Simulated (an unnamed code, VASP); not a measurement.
## ZrS2: VASP beside the unnamed code

```
S Zr
1.0
     3.62783    0.00000    0.00000
     0.00000    5.88570    0.00000
     0.00000    0.00000   26.51991
S Zr
8 4
Direct
  0.00000 0.24682 0.28281
  0.00000 0.75318 0.36179
  0.50000 0.24682 0.40128
  0.50000 0.75318 0.48026
  0.00000 0.24682 0.51974
  0.00000 0.75318 0.59872
  0.50000 0.24682 0.63821
  0.50000 0.75318 0.71719
  0.50000 0.00000 0.32230
  0.00000 0.00000 0.44077
  0.50000 0.00000 0.55923
  0.00000 0.00000 0.67770
```

Alike in both runs: task single point; functional PBEsol; k mesh 7 × 5 × 1; occupations gaussian, width 0.05 eV; no spin polarisation.

|  | VASP | unnamed code |
| --- | --- | --- |
| version | VASP 6.6.1 | unnamed code |
| potentials or method | VASP PAW PBE potentials, release 64 (S, Zr_sv), cutoff 520 eV | scalar-relativistic, plane waves, PAW |
| valence electrons in the cell | 96 | 96 |

|  | VASP | unnamed code | unnamed code less VASP |
| --- | --- | --- | --- |
| gap on the k mesh at the Fermi level (eV) | 0.92 | 0.92 | -0.002 |
| least direct gap on the mesh (eV) | 0.92 | 0.93 | +0.003 |
| rms of the force components (eV/Å) | 0.622 | 0.624 | +0.0020 |

VASP's potentials were made for PBE, not for PBEsol.
